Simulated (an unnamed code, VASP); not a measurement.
## Two plane-wave programs on Hf5S3

```
CELL_PARAMETERS angstrom
3.35516 0.00000 0.00000
-1.67758 2.90565 0.00000
0.00000 0.00000 15.51113
ATOMIC_POSITIONS crystal
Hf 0.00000 0.00000 0.22911
Hf 0.00000 0.00000 0.77089
Hf 0.00000 0.00000 0.00000
Hf 0.33333 0.66667 0.38590
Hf 0.33333 0.66667 0.61410
S 0.33333 0.66667 0.11225
S 0.33333 0.66667 0.88775
S 0.66667 0.33333 0.50000
```

Alike in both runs: task relaxation of cell and atoms; functional PBE; k mesh 12 × 12 × 2; occupations gaussian, width 0.1 eV; no spin polarisation.

|  | VASP | unnamed code |
| --- | --- | --- |
| version | VASP 6.6.1 | unnamed code |
| potentials or method | VASP PAW PBE potentials, release 64 (Hf_pv, S) | scalar-relativistic, plane waves, PAW |
| plane-wave cutoff (eV) | 600 | 420 |
| valence electrons in the cell | 68 | 148 |

The unnamed code gave:

* gap on the k mesh at the Fermi level, each at its own relaxed structure (eV): none
* relaxed volume (Å³/atom): 18.90
* relaxed length of the cell vector where the two differ most in proportion (Å): 3.355

Task: Estimate VASP's values.

Result: gap on the k mesh at the Fermi level, each at its own relaxed structure (eV): none; relaxed volume (Å³/atom): 18.82; relaxed length of the cell vector where the two differ most in proportion (Å): 3.350.

A gap of «none» marks a metal or a gap that the smearing closes. VASP's potentials hold 68 valence electrons a cell and the unnamed code's 148, so a difference there can come from the potentials and not from the codes.

Neither program's run includes spin-orbit coupling.

Run times:

|  | VASP | unnamed code |
| --- | --- | --- |
| wall time | not given | 106 s |
| run on | 1 core | 4 threads |
| processor | Intel Xeon Platinum 8259CL (Skylake/Cascade Lake) | AMD EPYC 7571 |
| launch command | `mpirun -np 1 vasp_std > vasp.out` | `dft run input.yaml --threads 4 --pin off --max-ram 10240MiB --backend cpu --events-out ev --progress --plain --runs-dir out` |

Each run was timed once on a host shared with other jobs, which can slow it. The unnamed code's time covers its whole relaxation, of 2 steps. The unnamed code was a development build. These times show the scale of the cost.
